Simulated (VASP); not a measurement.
# WC (Fm-3m) in VASP: further runs

Runs on WC. Level: PBE. Tasks: relaxation of cell and atoms, single point.

All numbers are computed with VASP 6.6.1; they aren't measurements. Logs are shortened: lines on timing, memory, paths and dates and some standing lists are left out, and cuts for length are marked.

**1. The cell of the first run**

It takes space group Fm-3m (No. 225, cubic). Conventional cell: a = 4.380 Å, b = 4.380 Å, c = 4.380 Å, α = 90.00°, β = 90.00°, γ = 90.00°. Within 2.9 Å of W (site symmetry m-3m) lie 6 C at 2.19 Å. Within 2.9 Å of C (site symmetry m-3m) lie 6 W at 2.19 Å.

**2. Relaxation of cell and atoms, PBE**

Input file INCAR:

```
PREC = Accurate ; ENCUT = 600
EDIFF = 1E-7 ; ISMEAR = -1
SIGMA = 0.05 ; LREAL = False
LASPH = True ; NELM = 120
ALGO = Normal ; ISIF = 3
LWAVE = False ; LCHARG = False
GGA = PE ; IBRION = 2
NSW = 60 ; EDIFFG = -0.01
GGA_COMPAT = False ; NELMIN = 4
```

Input file KPOINTS:

```
regular mesh
0
Gamma
  16 16 16
```

Input file POSCAR:

```
WC
1.0
    0.0000000000      2.1899573934      2.1899573934
    2.1899573934      0.0000000000      2.1899573934
    2.1899573934      2.1899573934      0.0000000000
W C
1 1
Direct
    0.0000000000      0.0000000000      0.0000000000
    0.5000000000      0.5000000000      0.5000000000
```

Potentials or basis: VASP PAW PBE potentials, release 64 (W_sv, C).

On the command line:

```console
cat potpaw_PBE.64/W_sv/POTCAR potpaw_PBE.64/C/POTCAR > POTCAR
mpirun -np 1 vasp_std > vasp.out
```

OUTCAR:

```text
PREC = Accurate
   ENCUT = 600
   EDIFF = 1E-7
   ISMEAR = -1
   LREAL = False
   LASPH = True
   NELM = 120
   ISIF = 3
   GGA = PE
   IBRION = 2
   NSW = 60
   EDIFFG = -0.01
   NELMIN = 4

 ion  position               nearest neighbor table
   1  0.000  0.000  0.000-   2 2.19   2 2.19   2 2.19   2 2.19   2 2.19   2 2.19
   2  0.500  0.500  0.500-   1 2.19   1 2.19   1 2.19   1 2.19   1 2.19   1 2.19

  LATTYP: Found a face centered cubic cell.
 ALAT       =     4.3799147868

  Lattice vectors:

 A1 = (   0.0000000000,   2.1899573934,   2.1899573934)
 A2 = (   2.1899573934,   0.0000000000,   2.1899573934)
 A3 = (   2.1899573934,   2.1899573934,   0.0000000000)

Analysis of symmetry for initial positions (statically):
=====================================================================
 Subroutine PRICEL returns:
 Original cell was already a primitive cell.

 Routine SETGRP: Setting up the symmetry group for a
 face centered cubic supercell.

 Subroutine GETGRP returns: Found 48 space group operations
 (whereof 48 operations were pure point group operations)
 out of a pool of 48 trial point group operations.

The static configuration has the point symmetry O_h .

Analysis of symmetry for dynamics (positions and initial velocities):
=====================================================================
 Subroutine PRICEL returns:
 Original cell was already a primitive cell.

 Routine SETGRP: Setting up the symmetry group for a
 face centered cubic supercell.

 Subroutine GETGRP returns: Found 48 space group operations
 (whereof 48 operations were pure point group operations)
 out of a pool of 48 trial point group operations.

The dynamic configuration has the point symmetry O_h .

 Subroutine INISYM returns: Found 48 space group operations
 (whereof 48 operations are pure point group operations),
 and found     1 'primitive' translations

----------------------------------------------------------------------------------------

                                     Primitive cell

  volume of cell :      21.0057

  direct lattice vectors                    reciprocal lattice vectors
     0.000000000  2.189957393  2.189957393    -0.228314944  0.228314944  0.228314944
     2.189957393  0.000000000  2.189957393     0.228314944 -0.228314944  0.228314944
     2.189957393  2.189957393  0.000000000     0.228314944  0.228314944 -0.228314944

  length of vectors
     3.097067447  3.097067447  3.097067447     0.395453083  0.395453083  0.395453083

  position of ions in fractional coordinates (direct lattice)
     0.000000000  0.000000000  0.000000000
     0.500000000  0.500000000  0.500000000

  ion indices of the primitive-cell ions
   primitive index   ion index
                 1           1
                 2           2

----------------------------------------------------------------------------------------

 KPOINTS: regular mesh

Automatic generation of k-mesh.
 Grid dimensions read from file:
 generate k-points for:   16   16   16

 Generating k-lattice:

  Cartesian coordinates                     Fractional coordinates (reciprocal lattice)
    -0.014269684  0.014269684  0.014269684     0.062500000  0.000000000  0.000000000
     0.014269684 -0.014269684  0.014269684     0.000000000  0.062500000  0.000000000
     0.014269684  0.014269684 -0.014269684     0.000000000  0.000000000  0.062500000

  Length of vectors
     0.024715818  0.024715818  0.024715818

  Shift w.r.t. Gamma in fractional coordinates (k-lattice)
     0.000000000  0.000000000  0.000000000

 Subroutine IBZKPT returns following result:
 ===========================================

 Found    145 irreducible k-points:

 Following reciprocal coordinates:
            Coordinates               Weight
  0.000000  0.000000  0.000000      1.000000
  0.062500  0.000000  0.000000      8.000000
  0.125000  0.000000  0.000000      8.000000
  0.187500  0.000000  0.000000      8.000000
  0.250000  0.000000  0.000000      8.000000
  0.312500  0.000000  0.000000      8.000000
[... 16 lines left out ...]
 -0.125000  0.062500  0.000000     24.000000
 -0.062500  0.062500  0.000000     12.000000
 [... further k-points ...]
   k-points           NKPTS =    145   k-points in BZ     NKDIM =    145   number of bands    NBANDS=     13
   number of dos      NEDOS =    301   number of ions     NIONS =      2
   total plane-waves  NPLWV =  21952
   dimension x,y,z NGX =    28 NGY =   28 NGZ =   28
   dimension x,y,z NGXF=    56 NGYF=   56 NGZF=   56
   ions per type =               1   1
   NGX,Y,Z   is equivalent  to a cutoff of  15.03, 15.03, 15.03 a.u.
   NGXF,Y,Z  is equivalent  to a cutoff of  30.06, 30.06, 30.06 a.u.
 SYSTEM =  unknown system
   PREC   = accura    normal or accurate (medium, high low for compatibility)
   ISTART =      0    job   : 0-new  1-cont  2-samecut
   ICHARG =      2    charge: 1-file 2-atom 10-const
   ISPIN  =      1    spin polarized calculation?
   LNONCOLLINEAR =      F non collinear calculations
   LSORBIT =      F    spin-orbit coupling
   LASPH  =      T    aspherical Exc in radial PAW
   ENCUT  =  600.0 eV  44.10 Ry    6.64 a.u.   6.19  6.19  6.19*2*pi/ulx,y,z
   NELM   =    120;   NELMIN=  4; NELMDL= -5     # of ELM steps
   EDIFF  = 0.1E-06   stopping-criterion for ELM
   LREAL  =      F    real-space projection
   EDIFFG = -.1E-01   stopping-criterion for IOM
   NSW    =     60    number of steps for IOM
   IBRION =      2    ionic relax: 0-MD 1-quasi-New 2-CG
   NFREE  =      1    steps in history (QN), initial steepest desc. (CG)
   ISIF   =      3    stress and relaxation
   ISYM   =      2    0-nonsym 1-usesym 2-fastsym
   POTIM  = 0.5000    time-step for ionic-motion
   TEBEG  =    0.0;   TEEND  =   0.0 temperature during run
   PSTRESS=    0.0 pullay stress
   NELECT =      18.0000    total number of electrons
   NUPDOWN=      -1.0000    fix difference up-down
   EMIN   =  10.00;   EMAX   =-10.00  energy-range for DOS
   EFERMI =   0.00;   METHOD = LEGACY
   ISMEAR =    -1;   SIGMA  =   0.05  broadening in eV -4-tet -1-fermi 0-gaus
   EFERMI_NEDOS =   21; number of points for ismear=-14 and -15
   IALGO  =     38    algorithm
   IMIX   =      4    mixing-type and parameters
     AMIX     =   0.40;   BMIX     =  1.00
     AMIX_MAG =   1.60;   BMIX_MAG =  1.00
  volume/ion in A,a.u.               =      10.50        70.88
  Fermi-wavevector in a.u.,A,eV,Ry     =   1.554963  2.938454 32.897653  2.417909
  Thomas-Fermi vector in A             =   2.658973
   LORBIT       =      0    0 simple, 1 ext, 2 COOP (PROOUT), +10 PAW based schemes
   GGA     = PE    functional components
   LHFCALC =     F    Hartree Fock is set to
   AEXX    =    0.0000 exact exchange contribution
   IVDW    =     0    specifies the selected vdW correction
   LEPSILON=     F    determine dielectric tensor
   LRPA    =     F    only Hartree local field effects (RPA)
 conjugate gradient relaxation of ions
 non-spin polarized calculation
  energy-cutoff  :      600.00
  volume of cell :       21.01
 maximum number of plane-waves:       725
 NGX is ok and might be reduce to    28

--------------------------------------- Ionic step        1  -------------------------------------------

 number of electron      18.0000002 magnetization

 Free energy of the ion-electron system (eV)
  ---------------------------------------------------
  ext. energy  EPLUGINS =         0.00000000
  ---------------------------------------------------
  free energy    TOTEN  =       -21.55916060 eV

  energy without entropy =      -21.55058036  energy(sigma->0) =      -21.55487048

------------------------ aborting loop because EDIFF is reached ----------------------------------------

  FORCE on cell =-STRESS in cart. coord.  units (eV):
  Direction    XX          YY          ZZ          XY          YZ          ZX
  --------------------------------------------------------------------------------------
  -------------------------------------------------------------------------------------
  Total        0.1132953      0.1132953      0.1132953     -0.0000000      0.0000000      0.0000000
  in kB        8.6414253      8.6414253      8.6414253     -0.0000000      0.0000000      0.0000000
  external PRESSURE =       8.6414253 kB  Pullay stress =       0.0000000 kB
[... 57 lines left out ...]
  energy  without entropy=      -21.5497949893  energy(sigma->0) =      -21.55413014

--------------------------------------- Ionic step        3  -------------------------------------------

 number of electron      18.0000001 magnetization

 Free energy of the ion-electron system (eV)
  ---------------------------------------------------
  ext. energy  EPLUGINS =         0.00000000
  ---------------------------------------------------
  free energy    TOTEN  =       -21.55928974 eV

  energy without entropy =      -21.55068443  energy(sigma->0) =      -21.55498709

 E-fermi :  12.4518     XC(G=0): -13.7230

 val. band max:       12.4503460634   @ k =  -0.3750   0.2500   0.0000
 cond. band min:      12.4526941152   @ k =  -0.1250   0.1875   0.0625
 fundamental gap:      0.0023480518
 Fermi energy:        12.4517948948

 k-point     1 :       0.0000    0.0000    0.0000
  band No.  band energies     occupation
      1     -63.0195      2.00000
      2     -27.0125      2.00000
      3     -27.0125      2.00000
      4     -27.0125      2.00000
      5      -3.3933      2.00000
      6       9.6728      2.00000
      7       9.6728      2.00000
      8       9.6728      2.00000
      9      11.3554      2.00000
     10      11.3554      2.00000
     11      11.3554      2.00000
     12      11.4613      2.00000
     13      11.4613      2.00000
[... 353 lines left out ...]
 k-point    24 :      -0.0625    0.0625    0.0000
  band No.  band energies     occupation
      1     -63.0158      2.00000
      2     -27.0682      2.00000
      3     -27.0287      2.00000
      4     -27.0147      2.00000
      5      -3.1035      2.00000
      6       8.9027      2.00000
      7       8.9558      2.00000
      8       9.2481      2.00000
      9       9.8343      2.00000
     10      10.8189      2.00000
     11      11.9652      1.99988
     12      12.8163      0.00136
     13      14.0160      0.00000

 [... further k-points ...]

------------------------ aborting loop because EDIFF is reached ----------------------------------------

  FORCE on cell =-STRESS in cart. coord.  units (eV):
  Direction    XX          YY          ZZ          XY          YZ          ZX
  --------------------------------------------------------------------------------------
  -------------------------------------------------------------------------------------
  Total        0.0013166      0.0013166      0.0013166      0.0000000     -0.0000000      0.0000000
  in kB        0.1001860      0.1001860      0.1001860      0.0000000     -0.0000000      0.0000000
  external PRESSURE =       0.1001860 kB  Pullay stress =       0.0000000 kB
[... 17 lines left out ...]
  FREE ENERGIE OF THE ION-ELECTRON SYSTEM (eV)
  ---------------------------------------------------
  free  energy   TOTEN  =       -21.5592897445 eV

  energy  without entropy=      -21.5506844285  energy(sigma->0) =      -21.55498709

 reached required accuracy - stopping structural energy minimisation
```

Run time: 3.6 min. Hardware: 1 thread of Intel Xeon 8481C, shared host; peak memory 0.21 GiB.

Results:

* Free energy: -21.5593 eV
* Relaxed volume: 10.53 Å³/atom
* Relaxed cell: a = 3.099 Å, b = 3.099 Å, c = 3.099 Å, α = 60.00°, β = 60.00°, γ = 60.00°
* Space group after relaxing (to 0.1 Å): Fm-3m (No. 225)
* Energy gained by relaxing: 0.1 meV/atom
* Ionic steps: 3
* Pressure after relaxing: 0.0 GPa

The path:
| step | energy change (eV) | largest force (eV/Å) | pressure (GPa) | volume (Å³) |
| --- | --- | --- | --- | --- |
| 1 | 0.0000 | 0.0000 | 0.86 | 21.01 |
| 2 | 0.0007 | 0.0000 | -2.11 | 21.18 |
| 3 | -0.0001 | 0.0000 | 0.01 | 21.05 |

Final structure:
```
W C
1.0
     0.00000    2.19165    2.19165
     2.19165    0.00000    2.19165
     2.19165    2.19165    0.00000
W C
1 1
Direct
  0.00000 0.00000 0.00000
  0.50000 0.50000 0.50000
```

Levels at points of the mesh, in eV from the Fermi level:
```tsv
k point	band 6	band 7	band 8	band 9	band 10	band 11	band 12	band 13
(0.00, 0.00, 0.00)	-2.78	-2.78	-2.78	-1.10	-1.10	-1.10	-0.99	-0.99
(0.50, 0.00, 0.00)	-9.83	-6.61	-6.61	1.02	1.02	2.31	4.90	8.76
(0.50, 0.50, 0.00)	-5.80	-5.63	-2.53	-2.53	0.83	2.24	2.24	5.42
```

Caveat: the highest band is partly filled, so the run has too few bands; spin-orbit coupling is left out, which moves the levels of the heavy elements.

**3. Single point, PBE**

Input file INCAR:

```
PREC = Accurate
ENCUT = 600
EDIFF = 1E-6
ISMEAR = -1
SIGMA = 0.05
LREAL = False
LASPH = True
NELM = 120
ALGO = Normal
ISIF = 2
LWAVE = False
LCHARG = True
GGA = PE
LELF = True
LVHAR = True
NBANDS = 16
GGA_COMPAT = False
```

Input file KPOINTS:

```
Automatic mesh
0
Gamma
  16 16 16
```

POSCAR is that of step 2.

Potentials or basis: VASP PAW PBE potentials, release 64 (W_sv, C).

On the command line:

```console
cat potpaw_PBE.64/W_sv/POTCAR potpaw_PBE.64/C/POTCAR > POTCAR
mpirun -np 1 vasp_std > vasp.out
```

OUTCAR:

```text
PREC = Accurate
   ENCUT = 600
   EDIFF = 1E-6
   ISMEAR = -1
   LREAL = False
   LASPH = True
   NELM = 120
   ISIF = 2
   GGA = PE

 ion  position               nearest neighbor table
   1  0.000  0.000  0.000-   2 2.19   2 2.19   2 2.19   2 2.19   2 2.19   2 2.19
   2  0.500  0.500  0.500-   1 2.19   1 2.19   1 2.19   1 2.19   1 2.19   1 2.19

  LATTYP: Found a face centered cubic cell.
 ALAT       =     4.3799147868

  Lattice vectors:

[... 642 lines left out ...]

------------------------ aborting loop because EDIFF is reached ----------------------------------------

  FORCE on cell =-STRESS in cart. coord.  units (eV):
  Direction    XX          YY          ZZ          XY          YZ          ZX
  --------------------------------------------------------------------------------------
  -------------------------------------------------------------------------------------
  Total        0.1124784      0.1124784      0.1124784      0.0000000      0.0000000      0.0000000
  in kB        8.5791172      8.5791172      8.5791172      0.0000000      0.0000000      0.0000000
  external PRESSURE =       8.5791172 kB  Pullay stress =       0.0000000 kB

 VOLUME and BASIS-vectors are now :
 -----------------------------------------------------------------------------
  energy-cutoff  :      600.00
  volume of cell :       21.01
      direct lattice vectors                 reciprocal lattice vectors
     0.000000000  2.189957393  2.189957393    -0.228314944  0.228314944  0.228314944
     2.189957393  0.000000000  2.189957393     0.228314944 -0.228314944  0.228314944
     2.189957393  2.189957393  0.000000000     0.228314944  0.228314944 -0.228314944

 POSITION                                       TOTAL-FORCE (eV/Angst)
 -----------------------------------------------------------------------------------
      0.00000      0.00000      0.00000        -0.000000     -0.000000     -0.000000
      2.18996      2.18996      2.18996         0.000000      0.000000      0.000000
 -----------------------------------------------------------------------------------
    total drift:                               -0.000000      0.000000      0.000000

  FREE ENERGIE OF THE ION-ELECTRON SYSTEM (eV)
  ---------------------------------------------------
  free  energy   TOTEN  =       -21.5591606274 eV

  energy  without entropy=      -21.5505804360  energy(sigma->0) =      -21.55487053
```

OSZICAR:

```text
N       E                     dE             d eps       ncg     rms          rms(c)
DAV:   1     0.121483921146E+03    0.12148E+03   -0.10147E+04  4648   0.138E+03
DAV:   2    -0.213552864880E+02   -0.14284E+03   -0.13782E+03  5656   0.363E+02
DAV:   3    -0.250326410164E+02   -0.36774E+01   -0.36632E+01  5032   0.532E+01
DAV:   4    -0.250525730593E+02   -0.19932E-01   -0.19931E-01  5992   0.445E+00
DAV:   5    -0.250527188852E+02   -0.14583E-03   -0.14583E-03  5136   0.367E-01    0.309E+01
DAV:   6    -0.216627961095E+02    0.33899E+01   -0.86336E+00  5856   0.278E+01    0.781E+00
DAV:   7    -0.215879012625E+02    0.74895E-01   -0.49460E-01  4712   0.559E+00    0.635E+00
DAV:   8    -0.215613031431E+02    0.26598E-01   -0.77226E-02  5272   0.236E+00    0.149E+00
DAV:   9    -0.215592273676E+02    0.20758E-02   -0.36692E-03  5088   0.524E-01    0.118E-01
DAV:  10    -0.215591604805E+02    0.66887E-04   -0.37515E-04  5616   0.208E-01    0.609E-02
DAV:  11    -0.215591616374E+02   -0.11569E-05   -0.14373E-05  5304   0.378E-02    0.174E-02
DAV:  12    -0.215591605541E+02    0.10833E-05   -0.20309E-06  4088   0.163E-02    0.225E-03
DAV:  13    -0.215591606274E+02   -0.73336E-07   -0.10259E-07  2624   0.328E-03
   1 F= -.21559161E+02 E0= -.21554871E+02  d E =-.858019E-02
```

It took 55 s on 1 thread of Intel Xeon 8481C, shared host; peak memory 0.21 GiB.

What came out:

* Free energy: -21.5592 eV
* Pressure: 0.9 GPa
* Band gap on the k mesh: zero (bands 9 and 10 overlap by 3.12 eV)

Caveat: spin-orbit coupling is left out, which moves the levels of the heavy elements.
